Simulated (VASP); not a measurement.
# LaH (P-3m1) in VASP: further runs, part 2 of 2

VASP 6.6.1.

## 3. Single point, PBE

This run uses another cell than the first one, of 22.00 Å³/atom.

Contents of INCAR:

```
ALGO = Normal
EDIFF = 1E-7
ENCUT = 520
GGA = PE
ISIF = 2
ISMEAR = 0
LASPH = True
LCHARG = False
LREAL = False
LWAVE = False
NBANDS = 20
NELM = 60
PREC = Accurate
SIGMA = 0.2
```

Contents of KPOINTS:

```
k-points
0
Gamma
  7 7 3
```

Contents of POSCAR:

```
LaH
1.0
    4.0385825923      0.0000000000      0.0000000000
   -2.0192912962      3.4975151203      0.0000000000
    0.0000000000      0.0000000000      6.2309291569
La H
2 2
Direct
    0.6666666667      0.3333333333      0.7345079715
    0.3333333333      0.6666666667      0.2654920285
    0.6666666667      0.3333333333      0.3395737810
    0.3333333333      0.6666666667      0.6604262190
```

Potentials or basis: VASP PAW PBE potentials, release 64 (La, H).

Command:

```bash
$ cat potpaw_PBE.64/La/POTCAR potpaw_PBE.64/H/POTCAR > POTCAR
$ mpirun -np 1 vasp_std > vasp.out
```

OUTCAR:

```text
EDIFF = 1E-7
   ENCUT = 520
   GGA = PE
   ISIF = 2
   ISMEAR = 0
   LASPH = True
   LREAL = False
   NELM = 60
   PREC = Accurate

 ion  position               nearest neighbor table
   1  0.667  0.333  0.735-
   2  0.333  0.667  0.265-
   3  0.667  0.333  0.340-
   4  0.333  0.667  0.660-

[... 650 lines left out ...]

------------------------ aborting loop because EDIFF is reached ----------------------------------------

  FORCE on cell =-STRESS in cart. coord.  units (eV):
  Direction    XX          YY          ZZ          XY          YZ          ZX
  --------------------------------------------------------------------------------------
  -------------------------------------------------------------------------------------
  Total        0.0739789      0.0739789     -0.0631978     -0.0000000      0.0000000      0.0000000
  in kB        1.3467184      1.3467184     -1.1504591     -0.0000000      0.0000000      0.0000000
  external PRESSURE =       0.5143259 kB  Pullay stress =       0.0000000 kB

 VOLUME and BASIS-vectors are now :
 -----------------------------------------------------------------------------
  energy-cutoff  :      520.00
  volume of cell :       88.01
      direct lattice vectors                 reciprocal lattice vectors
     4.038582592  0.000000000  0.000000000     0.247611625  0.142958639  0.000000000
    -2.019291296  3.497515120  0.000000000     0.000000000  0.285917277  0.000000000
     0.000000000  0.000000000  6.230929157     0.000000000  0.000000000  0.160489708

 POSITION                                       TOTAL-FORCE (eV/Angst)
 -----------------------------------------------------------------------------------
      2.01929      1.16584      4.57667        -0.000000     -0.000000     -0.004983
     -0.00000      2.33168      1.65426        -0.000000      0.000000      0.004983
      2.01929      1.16584      2.11586         0.000000     -0.000000     -0.008796
     -0.00000      2.33168      4.11507         0.000000      0.000000      0.008796
 -----------------------------------------------------------------------------------
    total drift:                               -0.000000      0.000000     -0.000000

  FREE ENERGIE OF THE ION-ELECTRON SYSTEM (eV)
  ---------------------------------------------------
  free  energy   TOTEN  =       -18.1151794730 eV

  energy  without entropy=      -18.0803934338  energy(sigma->0) =      -18.09778645
```

OSZICAR:

```text
N       E                     dE             d eps       ncg     rms          rms(c)
DAV:   1     0.271385593624E+03    0.27139E+03   -0.88609E+03   808   0.161E+03
DAV:   2     0.343917916748E+02   -0.23699E+03   -0.23156E+03  1120   0.292E+02
DAV:   3    -0.151417608906E+02   -0.49534E+02   -0.47853E+02  1304   0.155E+02
DAV:   4    -0.188032767315E+02   -0.36615E+01   -0.35911E+01  1564   0.401E+01
DAV:   5    -0.191057533375E+02   -0.30248E+00   -0.30031E+00  1352   0.103E+01    0.571E+00
DAV:   6    -0.182440933317E+02    0.86166E+00   -0.28418E+00  1568   0.868E+00    0.274E+00
DAV:   7    -0.181057746825E+02    0.13832E+00   -0.72684E-01  1376   0.426E+00    0.943E-01
DAV:   8    -0.181127969244E+02   -0.70222E-02   -0.80235E-02  1504   0.206E+00    0.418E-01
DAV:   9    -0.181151747136E+02   -0.23778E-02   -0.70685E-03  1584   0.651E-01    0.745E-02
DAV:  10    -0.181151812550E+02   -0.65415E-05   -0.60745E-04  1424   0.162E-01    0.232E-02
DAV:  11    -0.181151783653E+02    0.28897E-05   -0.61770E-05  1552   0.748E-02    0.109E-02
DAV:  12    -0.181151795783E+02   -0.12130E-05   -0.74795E-06  1344   0.217E-02    0.398E-03
DAV:  13    -0.181151795081E+02    0.70227E-07   -0.19300E-06  1560   0.118E-02    0.879E-04
DAV:  14    -0.181151794730E+02    0.35064E-07   -0.10531E-07  1128   0.209E-03
   1 F= -.18115179E+02 E0= -.18097786E+02  d E =-.347860E-01
```

stdout:

```text
POSCAR found type information on POSCAR LaH
 POSCAR found :  2 types and       4 ions
 scaLAPACK will be used
 LDA part: xc-table for (Slater+PW92), standard interpolation
 POSCAR, INCAR and KPOINTS ok, starting setup
 FFT: planning ... GRIDC
 FFT: planning ... GRID_SOFT
 FFT: planning ... GRID
 WAVECAR not read
 entering main loop
```

Wall time 29 s (1 thread of Oxide Virtual Turin-like, shared host); peak memory 0.18 GiB.

Results:

| Item | Value |
| --- | --- |
| Free energy | -18.1152 eV |
| Pressure | 0.1 GPa |
| Largest force | 0.009 eV/Å |
| Band gap on the k mesh | zero (bands 12 and 13 overlap by 0.81 eV) |

Forces on the atoms (eV/Å):
```
La   0.000  0.000 -0.005
La   0.000  0.000  0.005
H    0.000  0.000 -0.009
H    0.000  0.000  0.009
```

Caveat: spin-orbit coupling is left out, which moves the levels of the heavy elements.

## 4. Relaxation of cell and atoms, PBE

This run uses another cell than the first one, of 20.40 Å³/atom.

Contents of INCAR:

```
  ALGO = Normal
  EDIFF = 1E-6
  EDIFFG = -0.08
  ENCUT = 600
  GGA = PE
  IBRION = 2
  ISIF = 3
  ISMEAR = 0
  LASPH = True
  LCHARG = False
  LREAL = False
  LWAVE = False
  NELM = 100
  NSW = 36
  PREC = Accurate
  SIGMA = 0.2
```

KPOINTS is that of step 3.

Contents of POSCAR:

```
LaH
1.0
    3.3063928800      0.0000000000      0.0000000000
   -1.6531964400      2.8634202300      0.0000000000
    0.0000000000      0.0000000000      8.6192137500
La H
2 2
Direct
    0.6666666700      0.3333333300      0.8594104100
    0.3333333300      0.6666666700      0.1405895900
    0.6666666700      0.3333333300      0.3318651300
    0.3333333300      0.6666666700      0.6681348700
```

Command:

```bash
$ cat potpaw_PBE.64/La/POTCAR potpaw_PBE.64/H/POTCAR > POTCAR
$ mpirun -np 1 vasp_std > vasp.out
```

Wall time 9.1 min (1 thread of Oxide Virtual Turin-like, shared host); peak memory 0.22 GiB.

The run converged. Its results:

- Free energy: -18.0739 eV
- Relaxed volume: 20.93 Å³/atom
- Relaxed cell: a = 4.113 Å, b = 4.113 Å, c = 5.714 Å, α = 90.00°, β = 90.00°, γ = 120.00°
- Space group after relaxing (to 0.1 Å): P-3m1 (No. 164)
- Pressure after relaxing: 0.4 GPa
- Largest force after relaxing: 0.047 eV/Å
- Band gap on the k mesh: zero (bands 12 and 13 overlap by 0.73 eV)

Forces in eV/Å, atoms in the order of the input:
```
La   0.000  0.000 -0.047
La   0.000  0.000  0.047
H    0.000  0.000  0.005
H    0.000  0.000 -0.005
```

Final structure:
```
La H
1.0
     4.11289    0.00000    0.00000
    -2.05644    3.56186    0.00000
     0.00000    0.00000    5.71352
La H
2 2
Direct
  0.66667 0.33333 0.74541
  0.33333 0.66667 0.25459
  0.66667 0.33333 0.27845
  0.33333 0.66667 0.72155
```

Levels at points of the mesh, in eV from the Fermi level:
```tsv
k point	band 8	band 9	band 10	band 11	band 12	band 13	band 14	band 15	band 16
(0.00, 0.00, 0.00)	-16.19	-5.82	-5.51	0.54	0.54	0.59	1.01	1.01	1.18
```

Caveat: a cell axis changed by over 15 % at a fixed basis, so the end point is rough; spin-orbit coupling is left out, which moves the levels of the heavy elements; the relaxation stopped at a loose force limit of 0.08 eV/Å, so its end isn't a converged minimum.

## 5. Single point, PBE

Contents of INCAR:

```
PREC = Accurate
ENCUT = 520
EDIFF = 1E-7
ISMEAR = 0
SIGMA = 0.1
LREAL = F
LASPH = T
NELM = 80
ALGO = Fast
ISIF = 2
LWAVE = F
LCHARG = F
GGA = PE
NBANDS = 20
```

Contents of KPOINTS:

```
Automatic mesh
0
Gamma
  12 12 6
```

Contents of POSCAR:

```
LaH
1.0
    4.0450604703      0.0000000000      0.0000000000
   -2.0225302352      3.5031251271      0.0000000000
    0.0000000000      0.0000000000      6.2447274396
La H
2 2
Direct
    0.6666666667      0.3333333333      0.7337644960
    0.3333333333      0.6666666667      0.2662355040
    0.6666666667      0.3333333333      0.3395552307
    0.3333333333      0.6666666667      0.6604447693
```

Command:

```bash
$ cat potpaw_PBE.64/La/POTCAR potpaw_PBE.64/H/POTCAR > POTCAR
$ mpirun -np 1 vasp_std > vasp.out
```

It took 13 min on 1 thread of Oxide Virtual Turin-like, shared host; peak memory 0.31 GiB.

The run converged. Its results:

* Free energy: -18.0995 eV
* Pressure: -0.1 GPa
* Largest force: 0.007 eV/Å
* Band gap on the k mesh: zero (bands 12 and 13 overlap by 1.23 eV)

Forces in eV/Å, atoms in the order of the input:
```
La   0.000  0.000 -0.007
La   0.000  0.000  0.007
H    0.000  0.000  0.003
H    0.000  0.000 -0.003
```

Levels at points of the mesh, in eV from the Fermi level:
| k point | band 10 | band 11 | band 12 | band 13 | band 14 | band 15 |
| --- | --- | --- | --- | --- | --- | --- |
| (0.00, 0.00, 0.00) | -5.35 | 0.19 | 0.67 | 0.67 | 0.93 | 0.93 |
| (0.50, 0.00, 0.00) | -4.58 | -1.19 | -0.18 | 0.59 | 0.64 | 1.14 |
| (0.00, 0.00, 0.50) | -5.23 | -0.93 | 0.56 | 0.66 | 0.66 | 0.68 |
| (0.50, 0.00, 0.50) | -4.40 | -1.66 | -0.63 | 0.37 | 0.86 | 1.10 |

Caveat: spin-orbit coupling is left out, which moves the levels of the heavy elements.

## 6. Overview

| task | cell | k mesh | cutoff (eV) | smearing | gap on the mesh (eV) | pressure (GPa) | largest force (eV/Å) |
| --- | --- | --- | --- | --- | --- | --- | --- |
| single point | a = 4.045, b = 4.045, c = 6.245 Å, angles 90.0, 90.0, 120.0°, 4 atoms, atomic positions A | 12 × 12 × 6 | 520 | gaussian 0.1 eV | none | -0.1 | 0.01 |
| single point | a = 4.039, b = 4.039, c = 6.231 Å, angles 90.0, 90.0, 120.0°, 4 atoms, atomic positions B | 7 × 7 × 3 | 520 | gaussian 0.2 eV | none | 0.1 | 0.01 |
| relaxation of cell and atoms | relaxed from a = 3.306, b = 3.306, c = 8.619 Å, angles 90.0, 90.0, 120.0°, 4 atoms, atomic positions C | 7 × 7 × 3 | 600 | gaussian 0.2 eV | none | 0.4 | 0.05 |

Alike in all rows: level PBE; potentials or basis VASP PAW PBE potentials, release 64 (La, H); no spin polarisation.

Caveats: spin-orbit coupling is left out, which moves the levels of the heavy elements; a cell axis changed by over 15 % at a fixed basis, so the end point is rough (at least some runs); the relaxation stopped at a loose force limit of 0.08 eV/Å, so its end isn't a converged minimum (at least some runs).

Absolute energies hang on the potentials; compare differences alone.
